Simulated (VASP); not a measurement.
# Sn (Fd-3m) in VASP: a series of runs

The runs below take Sn through single point, with PBEsol, LDA.

Everything below comes from runs of VASP 6.6.1. Logs are shortened: lines on timing, memory, paths and dates and some standing lists are left out, and cuts for length are marked.

**1. The cell of the first run**

The structure is cubic, space group Fd-3m (No. 227). Conventional cell: a = 6.467 Å, b = 6.467 Å, c = 6.467 Å, α = 90.00°, β = 90.00°, γ = 90.00°. Within 3.7 Å of Sn (site symmetry -43m) lie 4 Sn at 2.80 Å.

**2. Single point, PBEsol**

The input, INCAR:

```
SYSTEM = Sn
  PREC = Accurate
  ENCUT = 520
  EDIFF = 1E-6
  ISMEAR = 0
  SIGMA = 0.1
  LREAL = .False.
  LASPH = .True.
  NELM = 100
  ALGO = Fast
  ISIF = 2
  LWAVE = .False.
  LCHARG = .False.
  GGA = PS
  NBANDS = 21
```

The input, KPOINTS:

```
Automatic mesh
0
Gamma
  6 6 6
  0 0 0
```

The input, POSCAR:

```
Sn
1.0
    0.0000000000      3.2333428000      3.2333428000
    3.2333428000      0.0000000000      3.2333428000
    3.2333428000      3.2333428000      0.0000000000
Sn
2
Direct
    0.0000000000      0.0000000000      0.0000000000
    0.2500000000      0.2500000000      0.2500000000
```

Potentials or basis: VASP PAW PBE potentials, release 64 (Sn_d).

Run with:

```sh
$ cat potpaw_PBE.64/Sn_d/POTCAR > POTCAR
$ mpirun -np 1 vasp_std > vasp.out
```

OUTCAR:

```text
SYSTEM = Sn
   PREC = Accurate
   ENCUT = 520
   EDIFF = 1E-6
   ISMEAR = 0
   LREAL = .False.
   LASPH = .True.
   NELM = 100
   ISIF = 2
   GGA = PS

 ion  position               nearest neighbor table
   1  0.000  0.000  0.000-   2 2.80   2 2.80   2 2.80   2 2.80
   2  0.250  0.250  0.250-   1 2.80   1 2.80   1 2.80   1 2.80

  LATTYP: Found a face centered cubic cell.
 ALAT       =     6.4666856000

  Lattice vectors:

 A1 = (   0.0000000000,   3.2333428000,   3.2333428000)
 A2 = (   3.2333428000,   0.0000000000,   3.2333428000)
 A3 = (   3.2333428000,   3.2333428000,   0.0000000000)

Analysis of symmetry for initial positions (statically):
=====================================================================
 Subroutine PRICEL returns:
 Original cell was already a primitive cell.

 Routine SETGRP: Setting up the symmetry group for a
 face centered cubic supercell.

 Subroutine GETGRP returns: Found 48 space group operations
 (whereof 24 operations were pure point group operations)
 out of a pool of 48 trial point group operations.

The static configuration has the point symmetry T_d .
 The point group associated with its full space group is O_h .

Analysis of symmetry for dynamics (positions and initial velocities):
=====================================================================
 Subroutine PRICEL returns:
 Original cell was already a primitive cell.

 Routine SETGRP: Setting up the symmetry group for a
 face centered cubic supercell.

 Subroutine GETGRP returns: Found 48 space group operations
 (whereof 24 operations were pure point group operations)
 out of a pool of 48 trial point group operations.

The dynamic configuration has the point symmetry T_d .
 The point group associated with its full space group is O_h .

 Subroutine INISYM returns: Found 48 space group operations
 (whereof 24 operations are pure point group operations),
 and found     1 'primitive' translations

----------------------------------------------------------------------------------------

                                     Primitive cell

  volume of cell :      67.6060

  direct lattice vectors                    reciprocal lattice vectors
     0.000000000  3.233342800  3.233342800    -0.154638723  0.154638723  0.154638723
     3.233342800  0.000000000  3.233342800     0.154638723 -0.154638723  0.154638723
     3.233342800  3.233342800  0.000000000     0.154638723  0.154638723 -0.154638723

  length of vectors
     4.572637240  4.572637240  4.572637240     0.267842124  0.267842124  0.267842124

  position of ions in fractional coordinates (direct lattice)
     0.000000000  0.000000000  0.000000000
     0.250000000  0.250000000  0.250000000

  ion indices of the primitive-cell ions
   primitive index   ion index
                 1           1
                 2           2

----------------------------------------------------------------------------------------

 KPOINTS: Automatic mesh

Automatic generation of k-mesh.
 Grid dimensions read from file:
 generate k-points for:    6    6    6

 Generating k-lattice:

  Cartesian coordinates                     Fractional coordinates (reciprocal lattice)
    -0.025773120  0.025773120  0.025773120     0.166666667  0.000000000  0.000000000
     0.025773120 -0.025773120  0.025773120     0.000000000  0.166666667  0.000000000
     0.025773120  0.025773120 -0.025773120     0.000000000  0.000000000  0.166666667

  Length of vectors
     0.044640354  0.044640354  0.044640354

  Shift w.r.t. Gamma in fractional coordinates (k-lattice)
     0.000000000  0.000000000  0.000000000

 Subroutine IBZKPT returns following result:
 ===========================================

 Found     16 irreducible k-points:

 Following reciprocal coordinates:
            Coordinates               Weight
  0.000000  0.000000  0.000000      1.000000
  0.166667  0.000000  0.000000      8.000000
  0.333333  0.000000  0.000000      8.000000
  0.500000  0.000000  0.000000      4.000000
  0.166667  0.166667  0.000000      6.000000
  0.333333  0.166667  0.000000     24.000000
[... 8 lines left out ...]
 -0.333333  0.333333  0.166667     24.000000
 -0.333333  0.500000  0.166667     12.000000
   k-points           NKPTS =     16   k-points in BZ     NKDIM =     16   number of bands    NBANDS=     21
   number of dos      NEDOS =    301   number of ions     NIONS =      2
   total plane-waves  NPLWV =  46656
   dimension x,y,z NGX =    36 NGY =   36 NGZ =   36
   dimension x,y,z NGXF=    72 NGYF=   72 NGZF=   72
   ions per type =               2
   NGX,Y,Z   is equivalent  to a cutoff of  13.09, 13.09, 13.09 a.u.
   NGXF,Y,Z  is equivalent  to a cutoff of  26.18, 26.18, 26.18 a.u.
 SYSTEM =  Sn
   PREC   = accura    normal or accurate (medium, high low for compatibility)
   ISTART =      0    job   : 0-new  1-cont  2-samecut
   ICHARG =      2    charge: 1-file 2-atom 10-const
   ISPIN  =      1    spin polarized calculation?
   LNONCOLLINEAR =      F non collinear calculations
   LSORBIT =      F    spin-orbit coupling
   LASPH  =      T    aspherical Exc in radial PAW
   ENCUT  =  520.0 eV  38.22 Ry    6.18 a.u.   8.50  8.50  8.50*2*pi/ulx,y,z
   NELM   =    100;   NELMIN=  2; NELMDL= -5     # of ELM steps
   EDIFF  = 0.1E-05   stopping-criterion for ELM
   LREAL  =      F    real-space projection
   EDIFFG = 0.1E-04   stopping-criterion for IOM
   NSW    =      0    number of steps for IOM
   IBRION =     -1    ionic relax: 0-MD 1-quasi-New 2-CG
   NFREE  =      0    steps in history (QN), initial steepest desc. (CG)
   ISIF   =      2    stress and relaxation
   ISYM   =      2    0-nonsym 1-usesym 2-fastsym
   POTIM  = 0.5000    time-step for ionic-motion
   TEBEG  =    0.0;   TEEND  =   0.0 temperature during run
   PSTRESS=    0.0 pullay stress
   NELECT =      28.0000    total number of electrons
   NUPDOWN=      -1.0000    fix difference up-down
   EMIN   =  10.00;   EMAX   =-10.00  energy-range for DOS
   EFERMI =   0.00;   METHOD = LEGACY
   ISMEAR =     0;   SIGMA  =   0.10  broadening in eV -4-tet -1-fermi 0-gaus
   EFERMI_NEDOS =   21; number of points for ismear=-14 and -15
   IALGO  =     68    algorithm
   IMIX   =      4    mixing-type and parameters
     AMIX     =   0.40;   BMIX     =  1.00
     AMIX_MAG =   1.60;   BMIX_MAG =  1.00
[... 51 lines left out ...]
      2     -16.0261      2.00000
      3     -16.0026      2.00000
      4     -15.9230      2.00000
      5     -15.9230      2.00000
      6     -15.6575      2.00000
[... 13 lines left out ...]
     20      12.4892      0.00000
     21      12.4892      0.00000

 k-point     3 :       0.3333    0.0000    0.0000
  band No.  band energies     occupation
      1     -16.0423      2.00000
      2     -16.0423      2.00000
      3     -15.9889      2.00000
      4     -15.8938      2.00000
      5     -15.8938      2.00000
      6     -15.6816      2.00000
[... 13 lines left out ...]
     20      12.9219      0.00000
     21      12.9219      0.00000

 k-point     4 :       0.5000    0.0000    0.0000
  band No.  band energies     occupation
      1     -16.0467      2.00000
      2     -16.0467      2.00000
      3     -15.9816      2.00000
      4     -15.8847      2.00000
      5     -15.8847      2.00000
      6     -15.6879      2.00000
[... 13 lines left out ...]
     20      14.3901      0.00000
     21      14.3992      0.00000

 k-point     5 :       0.1667    0.1667    0.0000
  band No.  band energies     occupation
      1     -16.0242      2.00000
      2     -16.0242      2.00000
      3     -16.0187      2.00000
      4     -15.9248      2.00000
      5     -15.8947      2.00000
      6     -15.7065      2.00000
[... 13 lines left out ...]
     20      12.1042      0.00000
     21      13.9105      0.00000

 k-point     6 :       0.3333    0.1667    0.0000
  band No.  band energies     occupation
      1     -16.0530      2.00000
      2     -16.0402      2.00000
      3     -15.9904      2.00000
      4     -15.8945      2.00000
      5     -15.8568      2.00000
      6     -15.7454      2.00000
[... 13 lines left out ...]
     20      13.2345      0.00000
     21      13.9475      0.00000

 k-point     7 :       0.5000    0.1667    0.0000
  band No.  band energies     occupation
      1     -16.0704      2.00000
      2     -16.0520      2.00000
      3     -15.9551      2.00000
      4     -15.8658      2.00000
      5     -15.8540      2.00000
      6     -15.7400      2.00000
[... 13 lines left out ...]
     20      14.2817      0.00000
     21      14.5092      0.00000

 k-point     8 :      -0.3333    0.1667    0.0000
  band No.  band energies     occupation
      1     -16.0659      2.00000
      2     -16.0556      2.00000
      3     -15.9509      2.00000
      4     -15.8827      2.00000
      5     -15.8554      2.00000
      6     -15.7210      2.00000
[... 13 lines left out ...]
     20      12.8511      0.00000
     21      14.2830      0.00000

 k-point     9 :      -0.1667    0.1667    0.0000
  band No.  band energies     occupation
      1     -16.0460      2.00000
      2     -16.0415      2.00000
      3     -15.9840      2.00000
      4     -15.9086      2.00000
      5     -15.8838      2.00000
      6     -15.6995      2.00000
[... 13 lines left out ...]
     20      12.9029      0.00000
     21      13.1224      0.00000

 k-point    10 :       0.3333    0.3333    0.0000
  band No.  band energies     occupation
      1     -16.0505      2.00000
      2     -16.0505      2.00000
      3     -15.9949      2.00000
      4     -15.8632      2.00000
      5     -15.8177      2.00000
      6     -15.7965      2.00000
[... 13 lines left out ...]
     20      14.8444      0.00000
     21      14.9346      0.00000

 k-point    11 :       0.5000    0.3333    0.0000
  band No.  band energies     occupation
      1     -16.0747      2.00000
      2     -16.0596      2.00000
      3     -15.9448      2.00000
      4     -15.8473      2.00000
      5     -15.8244      2.00000
      6     -15.7662      2.00000
[... 13 lines left out ...]
     20      14.9690      0.00000
     21      15.2975      0.00000

 k-point    12 :      -0.3333    0.3333    0.0000
  band No.  band energies     occupation
      1     -16.0866      2.00000
      2     -16.0625      2.00000
      3     -15.9225      2.00000
      4     -15.8184      2.00000
      5     -15.8099      2.00000
      6     -15.7883      2.00000
[... 13 lines left out ...]
     20      12.9552      0.00000
     21      16.2471      0.00000

 k-point    13 :       0.5000    0.5000    0.0000
  band No.  band energies     occupation
      1     -16.0623      2.00000
      2     -16.0623      2.00000
      3     -15.9232      2.00000
      4     -15.9232      2.00000
      5     -15.7798      2.00000
      6     -15.7798      2.00000
[... 13 lines left out ...]
     20      14.9198      0.00000
     21      16.0390      0.00000

 k-point    14 :       0.5000    0.3333    0.1667
  band No.  band energies     occupation
      1     -16.0687      2.00000
      2     -16.0630      2.00000
      3     -15.9477      2.00000
      4     -15.8638      2.00000
      5     -15.8150      2.00000
      6     -15.7869      2.00000
[... 13 lines left out ...]
     20      13.6495      0.00000
     21      15.4101      0.00000

 k-point    15 :      -0.3333    0.3333    0.1667
  band No.  band energies     occupation
      1     -16.0831      2.00000
      2     -16.0679      2.00000
      3     -15.9138      2.00000
      4     -15.8364      2.00000
      5     -15.8052      2.00000
      6     -15.7918      2.00000
[... 13 lines left out ...]
     20      14.9528      0.00000
     21      15.2710      0.00000

 k-point    16 :      -0.3333    0.5000    0.1667
  band No.  band energies     occupation
      1     -16.0767      2.00000
      2     -16.0767      2.00000
      3     -15.8814      2.00000
      4     -15.8814      2.00000
      5     -15.7844      2.00000
      6     -15.7844      2.00000
[... 13 lines left out ...]
     20      14.6935      0.00000
     21      15.8633      0.00000

------------------------ aborting loop because EDIFF is reached ----------------------------------------

  FORCE on cell =-STRESS in cart. coord.  units (eV):
  Direction    XX          YY          ZZ          XY          YZ          ZX
  --------------------------------------------------------------------------------------
  -------------------------------------------------------------------------------------
  Total        0.6236859      0.6236859      0.6236859      0.0000000      0.0000000     -0.0000000
  in kB       14.7805733     14.7805733     14.7805733      0.0000000      0.0000000     -0.0000000
  external PRESSURE =      14.7805733 kB  Pullay stress =       0.0000000 kB

 VOLUME and BASIS-vectors are now :
 -----------------------------------------------------------------------------
  energy-cutoff  :      520.00
  volume of cell :       67.61
      direct lattice vectors                 reciprocal lattice vectors
     0.000000000  3.233342800  3.233342800    -0.154638723  0.154638723  0.154638723
     3.233342800  0.000000000  3.233342800     0.154638723 -0.154638723  0.154638723
     3.233342800  3.233342800  0.000000000     0.154638723  0.154638723 -0.154638723

 POSITION                                       TOTAL-FORCE (eV/Angst)
 -----------------------------------------------------------------------------------
      0.00000      0.00000      0.00000         0.000000      0.000000      0.000000
      1.61667      1.61667      1.61667        -0.000000     -0.000000     -0.000000
 -----------------------------------------------------------------------------------
    total drift:                                0.000000      0.000000      0.000000

  FREE ENERGIE OF THE ION-ELECTRON SYSTEM (eV)
  ---------------------------------------------------
  free  energy   TOTEN  =        -8.4196635639 eV

  energy  without entropy=       -8.4184129761  energy(sigma->0) =       -8.41903827
```

Run time: 11 s. Hardware: 1 thread of Intel Xeon 6975P-C (Granite Rapids), shared host; peak memory 0.19 GiB.

What came out:

* Free energy: -8.4197 eV
* Pressure: 1.5 GPa
* Band gap on the k mesh: zero (band 14 reaches 5.69 eV, above the bottom of band 15 at 5.57 eV)

Levels at points of the mesh, in eV from the Fermi level:
```
           k point  band 10  band 11  band 12  band 13  band 14  band 15  band 16  band 17  band 18  band 19
(0.00, 0.00, 0.00)   -21.18   -10.66    -0.57     0.13     0.13     0.13     2.20     2.20     2.20     4.91
(0.50, 0.00, 0.00)   -21.13    -9.00    -6.31    -1.09    -1.09     0.01     3.26     3.26     5.56     8.50
(0.50, 0.50, 0.00)   -21.11    -7.52    -7.52    -2.46    -2.46     0.79     0.79     7.82     7.82     9.36
```

Caveat: the PAW data sets were made with another functional, which shifts forces and pressure a little; spin-orbit coupling is left out, which moves the levels of the heavy elements.

**3. Single point, PBEsol**

This run uses another cell than the first one, of 34.97 Å³/atom, 1.035 times its volume.

The input, INCAR:

```
PREC = Accurate
ENCUT = 520
EDIFF = 1E-6
ISMEAR = 0
SIGMA = 0.1
LREAL = False
LASPH = True
NELM = 100
ALGO = Normal
ISIF = 2
LWAVE = False
LCHARG = False
GGA = PS
NBANDS = 21
```

The input, KPOINTS:

```
Automatic mesh
0
Gamma
  12 12 12
```

The input, POSCAR:

```
Sn
1.0
    0.0000000000      3.2701710831      3.2701710831
    3.2701710831      0.0000000000      3.2701710831
    3.2701710831      3.2701710831      0.0000000000
Sn
2
Direct
    0.0000000000      0.0000000000      0.0000000000
    0.2500000000      0.2500000000      0.2500000000
```

Potentials or basis: VASP PAW PBE potentials, release 64 (Sn_d).

Run with:

```sh
$ cat potpaw_PBE.64/Sn_d/POTCAR > POTCAR
$ mpirun -np 1 vasp_std > vasp.out
```

Wall time 29 s (1 thread of Intel Xeon 6975P-C (Granite Rapids), shared host); peak memory 0.24 GiB.

It converged, with:

| Item | Value |
| --- | --- |
| Free energy | -8.4657 eV |
| Pressure | -0.1 GPa |
| Band gap on the k mesh | zero (band 14 reaches 5.33 eV, above the bottom of band 15 at 5.14 eV) |

Levels at points of the mesh, in eV from the Fermi level:
```
           k point  band 10  band 11  band 12  band 13  band 14  band 15  band 16  band 17  band 18  band 19
(0.00, 0.00, 0.00)   -21.18   -10.46    -0.84     0.10     0.10     0.10     2.17     2.17     2.17     4.86
(0.50, 0.00, 0.00)   -21.13    -8.88    -6.22    -1.07    -1.07    -0.09     3.22     3.22     5.56     8.32
(0.50, 0.50, 0.00)   -21.11    -7.44    -7.44    -2.38    -2.38     0.80     0.80     7.58     7.58     9.08
```

Caveat: the PAW data sets were made with another functional, which shifts forces and pressure a little; spin-orbit coupling is left out, which moves the levels of the heavy elements.

**4. Single point, LDA**

This run uses another cell than the first one, of 34.97 Å³/atom, 1.035 times its volume.

The input, INCAR:

```
SYSTEM = Sn
ALGO     = Fast           ! electronic algorithm
EDIFF    = 1E-6           ! SCF threshold, eV
ENCUT    = 520            ! plane-wave cutoff, eV
GGA      = CA             ! functional
ISIF     = 2              ! what is computed and relaxed
ISMEAR   = 0              ! smearing method
LASPH    = .True.         ! aspherical terms in the spheres
LCHARG   = .False.        ! write CHGCAR
LREAL    = .False.        ! projectors in reciprocal space
LWAVE    = .False.        ! write WAVECAR
NBANDS   = 21             ! bands
NELM     = 60             ! most SCF steps
PREC     = Accurate       ! precision mode
SIGMA    = 0.1            ! smearing width, eV
```

The input, KPOINTS:

```
k-points
0
Gamma
  12 12 12
  0 0 0
```

POSCAR is that of step 3.

Potentials or basis: VASP PAW LDA potentials, release 64 (Sn_d).

Run with:

```sh
$ cat potpaw_LDA.64/Sn_d/POTCAR > POTCAR
$ mpirun -np 1 vasp_std > vasp.out
```

Wall time 35 s (1 thread of Intel Xeon 6975P-C (Granite Rapids), shared host); peak memory 0.22 GiB.

It converged, with:

```
Free energy            : -8.9346 eV
Pressure               : -1.3 GPa
Band gap on the k mesh : zero (band 14 reaches 5.21 eV, above the bottom of band 15 at 4.97 eV)
```

Levels at points of the mesh, in eV from the Fermi level:
```
           k point  band 12  band 13  band 14  band 15  band 16  band 17
(0.00, 0.00, 0.00)    -0.93     0.12     0.12     0.12     2.17     2.17
(0.50, 0.00, 0.00)    -6.22    -1.05    -1.05    -0.12     3.24     3.24
(0.50, 0.50, 0.00)    -7.45    -2.36    -2.36     0.82     0.82     7.53
```

Caveat: spin-orbit coupling is left out, which moves the levels of the heavy elements.

**5. Summary**

| level | potentials or basis | cell | k mesh | gap on the mesh (eV) | pressure (GPa) |
| --- | --- | --- | --- | --- | --- |
| PBEsol | VASP PAW PBE potentials, release 64 (Sn_d) | a = 4.573 Å, angles 60.0°, 2 atoms | 6 × 6 × 6 | none | 1.5 |
| PBEsol | VASP PAW PBE potentials, release 64 (Sn_d) | a = 4.625 Å, angles 60.0°, 2 atoms | 12 × 12 × 12 | none | -0.1 |
| LDA | VASP PAW LDA potentials, release 64 (Sn_d) | a = 4.625 Å, angles 60.0°, 2 atoms | 12 × 12 × 12 | none | -1.3 |

Alike in all rows: task single point; no spin polarisation; cutoff (eV) 520; smearing gaussian 0.1 eV.

Caveats: spin-orbit coupling is left out, which moves the levels of the heavy elements; the PAW data sets were made with another functional, which shifts forces and pressure a little (some runs).

Total energies depend on the potentials used, so only differences within one code and one set of settings carry meaning.
